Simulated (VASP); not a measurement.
# CF4 in VASP: further runs, part 3 of 3

VASP 6.6.1. Earlier steps stand in the parts before.

**5. Single point, LDA**

INCAR

```
SYSTEM = CF4
PREC = Accurate ; ENCUT = 520
EDIFF = 1E-6 ; ISMEAR = -1
SIGMA = 0.02 ; LREAL = Auto
LASPH = .True. ; NELM = 60
ALGO = Normal ; ISIF = 2
LWAVE = .False. ; LCHARG = .False.
GGA = CA ; NBANDS = 154
```

KPOINTS

```
Automatic mesh
0
Gamma
  1 1 1
  0 0 0
```

POSCAR

```
CF4
1.0
    9.2862710000      0.0000000000      0.0000000000
    0.0000000000      9.2862710000      0.0000000000
    0.0000000000      0.0000000000      9.2862710000
C F
8 32
Direct
    0.4048126530      0.9354669921      0.5967411462
    0.5185827551      0.5312573798      0.3367767320
    0.5641015646      0.1936514668      0.9320318134
    0.8971523661      0.9048842102      0.5651461173
    0.9543012475      0.6892863669      0.9856485989
    0.1639194032      0.3253943375      0.7576022711
    0.9895252895      0.4014313173      0.2922270952
    0.4845755632      0.6326436090      0.8810210256
    0.2829984178      0.9658020964      0.5329480477
    0.4074724935      0.7968537640      0.6255471114
    0.5108186052      0.9841625341      0.5300189926
    0.4026481674      1.0056889358      0.7236919965
    0.5877709147      0.6535238957      0.3495590426
    0.4057495199      0.5412829326      0.2589306300
    0.6200982073      0.4436657082      0.2830845665
    0.4843063486      0.4903690620      0.4659782167
    0.6076174172      0.2615689333      1.0554182621
    0.6451459364      0.0820889246      0.8969369944
    0.4287404492      0.1482726489      0.9600516720
    0.5611509722      0.2822446168      0.8164956633
    0.7847714115      0.9350793230      0.6389539999
    0.9987431984      0.9973971253      0.5974518728
    0.9523413650      0.7787733095      0.5755916449
    0.8557794620      0.9369961312      0.4290742753
    0.9769691193      0.7921586609      0.8937710304
    1.0461357417      0.6951552458      1.0938513425
    0.8238613756      0.7088098118      1.0330734479
    0.9502414909      0.5606233116      0.9197556263
    0.0336087543      0.2936377799      0.7819500422
    0.1687329607      0.4596139828      0.7033501391
    0.2372965424      0.3273757572      0.8737199248
    0.2185376671      0.2333552402      0.6586282050
    0.9051641935      0.5037651820      0.3483960354
    0.9173757690      0.3165856349      0.2034831850
    1.0976311159      0.4746576963      0.2345613218
    1.0256215870      0.3077553950      0.3856338028
    0.5112493486      0.5409168007      0.7829407520
    0.5324311556      0.7703738131      0.8524304320
    0.3431086601      0.6392232146      0.9162342990
    0.5511038823      0.5901615406      1.0041597968
```

Potentials or basis: VASP PAW LDA potentials, release 64 (C, F).

Run with:

```sh
cat potpaw_LDA.64/C/POTCAR potpaw_LDA.64/F/POTCAR > POTCAR
mpirun -np 1 vasp_gam > vasp.out
```

OUTCAR:

```text
SYSTEM = CF4
   PREC = Accurate
   ENCUT = 520
   EDIFF = 1E-6
   ISMEAR = -1
   LREAL = Auto
   LASPH = .True.
   NELM = 60
   ISIF = 2
   GGA = CA

 ion  position               nearest neighbor table
   1  0.405  0.935  0.597-  11 1.25   9 1.31  10 1.31  12 1.35
   2  0.519  0.531  0.337-  14 1.28  16 1.30  13 1.31  15 1.34
   3  0.564  0.194  0.932-  18 1.32  19 1.35  20 1.35  17 1.37
   4  0.897  0.905  0.565-  21 1.28  23 1.28  22 1.31  24 1.35
   5  0.954  0.689  0.986-  25 1.30  27 1.30  26 1.32  28 1.34
   6  0.164  0.325  0.758-  29 1.27  31 1.28  30 1.35  32 1.35
   7  0.990  0.401  0.292-  36 1.27  34 1.32  35 1.33  33 1.34
   8  0.485  0.633  0.881-  37 1.27  39 1.36  40 1.36  38 1.38
   9  0.283  0.966  0.533-   1 1.31
  10  0.407  0.797  0.626-   1 1.31
  11  0.511  0.984  0.530-   1 1.25
  12  0.403  0.006  0.724-   1 1.35
  13  0.588  0.654  0.350-   2 1.31
  14  0.406  0.541  0.259-   2 1.28
[... 24 lines left out ...]
  39  0.343  0.639  0.916-   8 1.36
  40  0.551  0.590  0.004-   8 1.36

  LATTYP: Found a simple cubic cell.
 ALAT       =     9.2862710000

  Lattice vectors:

 A1 = (   9.2862710000,   0.0000000000,   0.0000000000)
 A2 = (   0.0000000000,   9.2862710000,   0.0000000000)
 A3 = (   0.0000000000,   0.0000000000,   9.2862710000)

Analysis of symmetry for initial positions (statically):
=====================================================================
 Subroutine PRICEL returns:
 Original cell was already a primitive cell.

 Routine SETGRP: Setting up the symmetry group for a
 simple cubic supercell.

 Subroutine GETGRP returns: Found  1 space group operations
 (whereof  1 operations were pure point group operations)
 out of a pool of 48 trial point group operations.

The static configuration has the point symmetry C_1 .

Analysis of symmetry for dynamics (positions and initial velocities):
[... 185 lines left out ...]
  Fermi-wavevector in a.u.,A,eV,Ry     =   1.119387  2.115334 17.048461  1.253027
  Thomas-Fermi vector in A             =   2.256025
   LORBIT       =      0    0 simple, 1 ext, 2 COOP (PROOUT), +10 PAW based schemes
   GGA     = CA    functional components
   LHFCALC =     F    Hartree Fock is set to
   AEXX    =    0.0000 exact exchange contribution
   IVDW    =     0    specifies the selected vdW correction
   LEPSILON=     F    determine dielectric tensor
   LRPA    =     F    only Hartree local field effects (RPA)
 non-spin polarized calculation
  energy-cutoff  :      520.00
  volume of cell :      800.80
 maximum number of plane-waves:     10816
 NGX is ok and might be reduce to    70
   NGX = 35   NGY = 35   NGZ = 35

 number of electron     256.0000118 magnetization

 Free energy of the ion-electron system (eV)
  ---------------------------------------------------
  ext. energy  EPLUGINS =         0.00000000
  ---------------------------------------------------
  free energy    TOTEN  =      -225.22063401 eV

  energy without entropy =     -225.22063401  energy(sigma->0) =     -225.22063401

 E-fermi :  -6.1236     XC(G=0):  -6.4442

 val. band max:       -6.6721288628   @ k =   0.0000   0.0000   0.0000
 cond. band min:       1.8900464822   @ k =   0.0000   0.0000   0.0000
 fundamental gap:      8.5621753450
 Fermi energy:        -6.1236294032

 k-point     1 :       0.0000    0.0000    0.0000
  band No.  band energies     occupation
      1     -31.9911      2.00000
      2     -31.8537      2.00000
      3     -31.8312      2.00000
      4     -31.7853      2.00000
      5     -31.7019      2.00000
      6     -31.6722      2.00000
[... 132 lines left out ...]
    139       4.9772      0.00000
    140       5.0391      0.00000
 [bands above 140 left out]

------------------------ aborting loop because EDIFF is reached ----------------------------------------

  FORCE on cell =-STRESS in cart. coord.  units (eV):
  Direction    XX          YY          ZZ          XY          YZ          ZX
  --------------------------------------------------------------------------------------
  -------------------------------------------------------------------------------------
  Total       13.3053693      3.4859846     12.6142261     -0.4219671     -3.6663237     -0.0817154
  in kB       26.6203313      6.9744824     25.2375466     -0.8442385     -7.3352906     -0.1634897
  external PRESSURE =      19.6107868 kB  Pullay stress =       0.0000000 kB

 VOLUME and BASIS-vectors are now :
 -----------------------------------------------------------------------------
  energy-cutoff  :      520.00
  volume of cell :      800.80
      direct lattice vectors                 reciprocal lattice vectors
     9.286271000  0.000000000  0.000000000     0.107685852  0.000000000  0.000000000
     0.000000000  9.286271000  0.000000000     0.000000000  0.107685852  0.000000000
     0.000000000  0.000000000  9.286271000     0.000000000  0.000000000  0.107685852

 POSITION                                       TOTAL-FORCE (eV/Angst)
 -----------------------------------------------------------------------------------
      3.75920      8.68700      5.54150        -2.545902      0.322163      3.176227
      4.81570      4.93340      3.12740         2.744900     -0.173102      0.542813
      5.23840      1.79830      8.65510        -1.178142      0.281145      0.385265
      8.33120      8.40300      5.24810         0.495836      2.512859     -2.537872
      8.86190      6.40090      9.15300        -1.001106     -0.732125      0.053133
      1.52220      3.02170      7.03530         1.163917      1.107898     -2.635991
[... 32 lines left out ...]
      3.18620      5.93600      8.50840         0.657049      0.026562     -0.924155
      5.11770      5.48040      0.03863         0.082565      0.142438     -0.573110
 -----------------------------------------------------------------------------------
    total drift:                               -0.002090      0.001118      0.003906

  FREE ENERGIE OF THE ION-ELECTRON SYSTEM (eV)
  ---------------------------------------------------
  free  energy   TOTEN  =      -225.2206340136 eV

  energy  without entropy=     -225.2206340136  energy(sigma->0) =     -225.22063401
```

OSZICAR:

```text
N       E                     dE             d eps       ncg     rms          rms(c)
DAV:   1     0.257283114172E+04    0.25728E+04   -0.15923E+05   348   0.159E+03
DAV:   2    -0.205628379269E+02   -0.25934E+04   -0.25349E+04   382   0.404E+02
DAV:   3    -0.235089972943E+03   -0.21453E+03   -0.21375E+03   344   0.126E+02
DAV:   4    -0.238921234572E+03   -0.38313E+01   -0.38236E+01   352   0.185E+01
DAV:   5    -0.239034355421E+03   -0.11312E+00   -0.11301E+00   368   0.294E+00    0.276E+01
DAV:   6    -0.225767305580E+03    0.13267E+02   -0.58328E+01   360   0.214E+01    0.125E+01
DAV:   7    -0.225425707586E+03    0.34160E+00   -0.38197E+00   352   0.591E+00    0.617E+00
DAV:   8    -0.225223064556E+03    0.20264E+00   -0.26334E-01   360   0.192E+00    0.126E+00
DAV:   9    -0.225219361203E+03    0.37034E-02   -0.52107E-02   360   0.840E-01    0.304E-01
DAV:  10    -0.225220061406E+03   -0.70020E-03   -0.76720E-03   360   0.326E-01    0.137E-01
DAV:  11    -0.225220233733E+03   -0.17233E-03   -0.86503E-04   344   0.138E-01    0.587E-02
DAV:  12    -0.225220480879E+03   -0.24715E-03   -0.25709E-04   344   0.645E-02    0.227E-02
DAV:  13    -0.225220573518E+03   -0.92638E-04   -0.10896E-04   352   0.568E-02    0.163E-02
DAV:  14    -0.225220621181E+03   -0.47664E-04   -0.30040E-05   344   0.244E-02    0.956E-03
DAV:  15    -0.225220628615E+03   -0.74335E-05   -0.14044E-05   360   0.159E-02    0.649E-03
DAV:  16    -0.225220633103E+03   -0.44879E-05   -0.25191E-06   240   0.796E-03    0.324E-03
DAV:  17    -0.225220634014E+03   -0.91088E-06   -0.20499E-06   240   0.641E-03
   1 F= -.22522063E+03 E0= -.22522063E+03  d E =-.333227E-11
```

Run time: 2.1 min. Hardware: 1 thread of Intel Xeon Platinum 8488C (Sapphire Rapids), shared host; peak memory 0.49 GiB.

Results:

```
Free energy            : -225.2206 eV
Pressure               : 2.0 GPa
Largest force          : 4.083 eV/Å
Band gap on the k mesh : 8.56 eV
```

Forces on the atoms (eV/Å):
```
C   -2.546  0.322  3.176
C    2.745 -0.173  0.543
C   -1.178  0.281  0.385
C    0.496  2.513 -2.538
C   -1.001 -0.732  0.053
C    1.164  1.108 -2.636
C   -1.325  0.895 -0.569
C   -0.257  2.199  3.337
F   -0.958  0.070 -1.096
F    0.387 -0.894 -0.681
F    3.073  0.445 -2.560
F   -0.114  0.005  0.727
F    0.042  2.089 -0.126
F   -1.430  0.013 -1.444
F   -0.700 -0.935 -0.485
F   -0.701 -0.971  1.546
F    0.163 -0.617 -1.801
F    0.200  0.264  0.575
F    0.812  0.161 -0.267
F    0.142 -0.343  1.240
F   -1.823 -0.726  2.347
F    1.212  1.041  0.655
F   -0.298 -1.979  0.256
F    0.394 -0.848 -0.665
F    1.166  0.843 -1.228
F    0.371 -0.215 -0.327
F   -1.645  0.242  1.269
F    1.091  0.036  0.086
F   -2.860 -0.992  0.543
F    0.105  0.168 -0.522
F    1.495 -0.509  1.980
F   -0.002  0.360  0.568
F   -0.444 -0.262  0.137
F   -0.762  0.965 -2.290
F    0.438 -0.965 -0.369
F    2.156 -0.785  3.232
F    0.061 -0.364 -1.641
F   -0.407 -1.877  0.085
F    0.657  0.027 -0.924
F    0.083  0.142 -0.573
```

Levels at points of the mesh, in eV from the valence-band top:
```tsv
k point	band 124	band 125	band 126	band 127	band 128	band 129	band 130	band 131	band 132	band 133
(0.00, 0.00, 0.00)	-0.05	-0.05	-0.03	0.00	0.00	8.56	10.30	10.31	10.38	10.47
```

Caveat: the k points lie up to 0.68 Å⁻¹ apart.

**6. Single point, LDA**

INCAR

```
SYSTEM = CF4
ALGO     = Normal         ! electronic algorithm
EDIFF    = 1E-6           ! SCF threshold, eV
ENCUT    = 520            ! plane-wave cutoff, eV
GGA      = CA             ! functional
ISIF     = 2              ! what is computed and relaxed
ISMEAR   = -1             ! smearing method
LASPH    = .TRUE.         ! aspherical terms in the spheres
LCHARG   = .TRUE.         ! write CHGCAR
LELF     = .TRUE.         ! ELF
LREAL    = Auto         
LVHAR    = .TRUE.       
LWAVE    = .FALSE.        ! write WAVECAR
NBANDS   = 154            ! bands
NELM     = 60             ! most SCF steps
PREC     = Accurate       ! precision mode
SIGMA    = 0.02           ! smearing width, eV
```

KPOINTS

```
k-points
0
G
  1 1 1
  0 0 0
```

POSCAR

```
CF4
1.0
    9.2862710000      0.0000000000      0.0000000000
    0.0000000000      9.2862710000      0.0000000000
    0.0000000000      0.0000000000      9.2862710000
C F
8 32
Direct
    0.3449177824      0.9206817247      0.5910876389
    0.5548728871      0.5074695752      0.3550725582
    0.5623032108      0.1920254104      0.9431019190
    0.8732999500      0.9167834968      0.5416167588
    0.9499399705      0.7161647555      0.9388267906
    0.1719204619      0.3049124886      0.7445184402
    1.0104378819      0.4101646398      0.3291956481
    0.4841340512      0.6582513045      0.9228785160
    0.2217897798      0.9740616013      0.5412075525
    0.3458115750      0.7818531249      0.5708750046
    0.4617892370      0.9715094466      0.5279944985
    0.3585831169      0.9460309741      0.7439477052
    0.6790992854      0.5962780970      0.3330508016
    0.4434934109      0.5724579866      0.2962437775
    0.5688612792      0.3775142896      0.2973960161
    0.5290605885      0.5002653918      0.4935027203
    0.6434337314      0.2830630293      1.0065611912
    0.6509178980      0.0982525709      0.8918434536
    0.4580956123      0.1438036861      1.0247924059
    0.4988977815      0.2600182571      0.8353945303
    0.7405017579      0.9448356612      0.5439966161
    0.9507799202      1.0229079035      0.6099434315
    0.9108500064      0.7913510170      0.5867909735
    0.9225339213      0.9094393218      0.3928918292
    1.0196019479      0.8192739583      0.8743660399
    1.0327934647      0.6545792170      1.0392761529
    0.8276303804      0.7637080589      1.0037828963
    0.9317302930      0.6092111678      0.8444616790
    0.0398976080      0.2510049513      0.7215598166
    0.1806968588      0.4374953089      0.6889417722
    0.2037308625      0.2932608794      0.8798364812
    0.2754065652      0.2308353913      0.6724227626
    0.9246122582      0.5197565309      0.3372397812
    0.9349177942      0.3145826780      0.2443499657
    1.1312075644      0.4325632969      0.2573799537
    1.0685236302      0.3625136505      0.4574279600
    0.4684980656      0.5967949891      0.8020549906
    0.5523638067      0.7824561657      0.9098269908
    0.3530803699      0.6840743717      0.9695495641
    0.5619370789      0.5843465046      1.0147022416
```

Potentials or basis: VASP PAW LDA potentials, release 64 (C, F).

Run with:

```sh
cat potpaw_LDA.64/C/POTCAR potpaw_LDA.64/F/POTCAR > POTCAR
mpirun -np 1 vasp_gam > vasp.out
```

Run time: 2.5 min. Hardware: 1 thread of Intel Xeon Platinum 8488C (Sapphire Rapids), shared host; peak memory 0.49 GiB.

The run converged. Its results:

| Quantity | Value |
| --- | --- |
| Free energy | -224.7941 eV |
| Pressure | 0.1 GPa |
| Largest force | 5.467 eV/Å |
| Band gap on the k mesh | 8.22 eV |

Forces in eV/Å, atoms in the order of the input:
```
C    0.307  0.200  2.244
C    0.971  1.547 -0.484
C   -0.868  0.886 -1.274
C    4.279  1.206 -3.182
C    0.161 -1.515  1.093
C    0.652 -0.594 -1.994
C    1.333 -1.909 -1.217
C    0.035  1.818  1.428
F    0.972  0.186  0.425
F   -0.297 -1.070  0.160
F   -0.462  0.815  0.033
F   -0.511 -0.209 -2.857
F   -2.327 -1.942  0.248
F   -0.088  0.299 -0.620
F    0.595  0.579  0.235
F    0.525 -0.356  0.623
F    1.190  2.313  2.459
F    0.412 -2.706 -0.747
F   -0.028 -0.949  0.835
F   -0.595  0.439 -1.239
F   -2.007  0.222  0.275
F   -1.079 -1.280 -0.754
F   -0.251 -1.192  1.526
F   -0.998  0.947  2.113
F   -0.026  0.993 -0.109
F    0.107  0.620  0.645
F    1.090 -0.497 -1.202
F   -1.259  0.357 -0.403
F    0.767  0.306  0.043
F   -0.402  0.072  1.093
F   -0.125  0.691  1.146
F   -0.864 -0.275 -0.055
F    0.455  0.824  1.080
F    0.617 -0.225  1.743
F    0.277  1.129 -0.971
F   -2.476  0.100 -0.878
F    0.484 -1.732 -2.738
F    0.345  1.054 -0.551
F   -0.942  0.099  1.217
F    0.029 -1.252  0.609
```

Stress tensor (GPa, compression positive):
```
-1.01 -0.23  0.00
-0.23  1.38 -0.27
 0.00 -0.27 -0.07
```

Levels at points of the mesh, in eV from the valence-band top:
```
           k point  band 125  band 126  band 127  band 128  band 129  band 130  band 131  band 132
(0.00, 0.00, 0.00)     -0.21     -0.17     -0.15      0.00      8.22      9.72      9.86      9.97
```

Caveat: the k points lie up to 0.68 Å⁻¹ apart; the atoms stand as in a frame of molecular dynamics.

**7. Summary**

| cell | gap on the mesh (eV) | pressure (GPa) | largest force (eV/Å) |
| --- | --- | --- | --- |
| as given, atomic positions A | 8.86 | 0.9 | 0.58 |
| as given, atomic positions B | 8.23 | 0.3 | 5.19 |
| as given, atomic positions C | 8.37 | 2.3 | 4.49 |
| as given, atomic positions D | 8.56 | 2.0 | 4.08 |
| as given, atomic positions E | 8.22 | 0.1 | 5.47 |

Alike in all rows: task single point; level LDA; potentials or basis VASP PAW LDA potentials, release 64 (C, F); no spin polarisation; k mesh 1 × 1 × 1; cutoff (eV) 520; smearing fermi-dirac 0.02 eV.

Caveats: all runs use coarse meshes; the atoms stand as in a frame of molecular dynamics (at least some runs).

Total energies depend on the potentials used, so only differences within one code and one set of settings carry meaning.
